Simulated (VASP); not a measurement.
Input of a VASP 6.6.1 run:

Contents of INCAR:

```
SYSTEM = Fe
ALGO = Normal
EDIFF = 1E-6
ENCUT = 600
GGA_COMPAT = .False.
ISIF = 2
ISMEAR = -1
ISPIN = 2
LASPH = .True.
LCHARG = .False.
LMAXMIX = 4
LORBIT = 11
LREAL = .False.
LWAVE = .False.
MAGMOM = -3 3
NBANDS = 19
NELM = 200
PREC = Accurate
SIGMA = 0.08
```

File KPOINTS:

```
k-points
0
Gamma
  13 13 9
  0 0 0
```

Contents of POSCAR:

```
Fe
1.0
    1.7334186451     -1.7600920125      0.0000000000
    1.7334186451      1.7600920125      0.0000000000
    0.0000000000      0.0000000000      3.7824609996
Fe
2
Direct
    0.5000000000      0.5000000000      0.5000000000
    0.0000000000      0.0000000000      0.0000000000
```

Potentials or basis: VASP PAW LDA potentials, release 64 (Fe).

Run with:

```bash
$ cat potpaw_LDA.64/Fe/POTCAR > POTCAR
$ mpirun -np 1 vasp_std > vasp.out
```

(1) What does it give for the site moments?

(2) Estimate the band gap on the k mesh.

(3) What does it give for the net moment?

## Answers

(1) Fe -1.54, +1.54 μB.

(2) zero (filled and empty bands overlap).

(3) 0.00 μB per cell.

Caveat: the cell stands under tension; the antiferromagnetic order is the one typed at the start, and another may lie lower.

Cost: the LDA single point behind this (2 atoms in its input) took 4.5 min (wall time) on one MPI rank of virtual AMD Turin. The host was shared with other jobs.
